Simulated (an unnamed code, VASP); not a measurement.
One calculation of TiAl, two programs

File INCAR:

```
SYSTEM = TiAl
ALGO = Fast
EDIFF = 1E-7
EDIFFG = -0.01
ENCUT = 600
GGA = PE
IBRION = 2
ISIF = 3
ISMEAR = 0
LASPH = .TRUE.
LCHARG = .FALSE.
LREAL = .FALSE.
LWAVE = .FALSE.
NELM = 100
NSW = 100
PREC = Accurate
SIGMA = 0.1
```

The input KPOINTS:

```
k-points
0
G
  10 16 10
  0 0 0
```

The input POSCAR:

```
TiAl
1.0
    4.6341122448      0.0000000000      0.0000000000
    0.0000000000      2.8621696039      0.0000000000
    0.0000000000      0.0000000000      4.8978079724
Ti Al
2 2
Direct
    0.2500000000      0.5000000000      0.6612433308
    0.7500000000      0.5000000000      0.3387566692
    0.7500000000      0.0000000000      0.8380590585
    0.2500000000      0.0000000000      0.1619409415
```

Input for the unnamed code:

```yaml
crystal:
  lattice:
    - [4.6341122448, 0.0, 0.0]
    - [0.0, 2.8621696039, 0.0]
    - [0.0, 0.0, 4.8978079724]
  atoms:
    - { symbol: Ti, position: [0.25, 0.5, 0.6612433308] }
    - { symbol: Ti, position: [0.75, 0.5, 0.3387566692] }
    - { symbol: Al, position: [0.75, 0.0, 0.8380590585] }
    - { symbol: Al, position: [0.25, 0.0, 0.1619409415] }
basis:
  ecutwfc: 420
kpoints:
  mp_grid: { grid: [10, 16, 10] }
hamiltonian:
  xc: pbe
scf:
  occupations: { method: gaussian, width: 0.1 }
output:
  forces: true
  stress: true
  eigenvalues: true
  write_density: true
  write_potential: true
  elf: true
  volumetric_format: npy
relax:
  adjacent_minimum: "off"
  f_tol: 0.01
  max_steps: 80
  cell: { stress_tol: 0.05 }
```

Change from the starting cell: the structure that the rattled cell fell into.

Alike in both runs: task relaxation of cell and atoms; functional PBE; k mesh 10 × 16 × 10; occupations gaussian, width 0.1 eV; no spin polarisation.

|  | VASP | unnamed code |
| --- | --- | --- |
| version | VASP 6.6.1 | unnamed code |
| potentials or method | VASP PAW PBE potentials, release 64 (Ti_sv, Al) | scalar-relativistic, plane waves, PAW |
| plane-wave cutoff (eV) | 600 | 420 |
| valence electrons in the cell | 30 | 30 |

```tsv
	VASP	unnamed code	unnamed code less VASP
gap on the k mesh at the Fermi level, each at its own relaxed structure (eV)	none	none	-
relaxed volume (Å³/atom)	16.22	16.22	+0.010
relaxed length of the cell vector where the two differ most in proportion (Å)	4.890	4.892	+0.0021
```

A gap of «none» marks a metal or a gap that the smearing closes.

Cost of the runs:

- unnamed code: 97 s of wall time on 1 thread of an Intel Xeon at 2.7 GHz, started by `dft run input.yaml --threads 1 --pin off --max-ram 2560MiB --backend cpu --events-out ev --progress --plain --runs-dir out`.

Each time is that of a single run on a host shared with other jobs, which can slow it. The unnamed code's time covers its whole relaxation, of 4 steps. The unnamed code was a development build. These times show the scale of the cost.
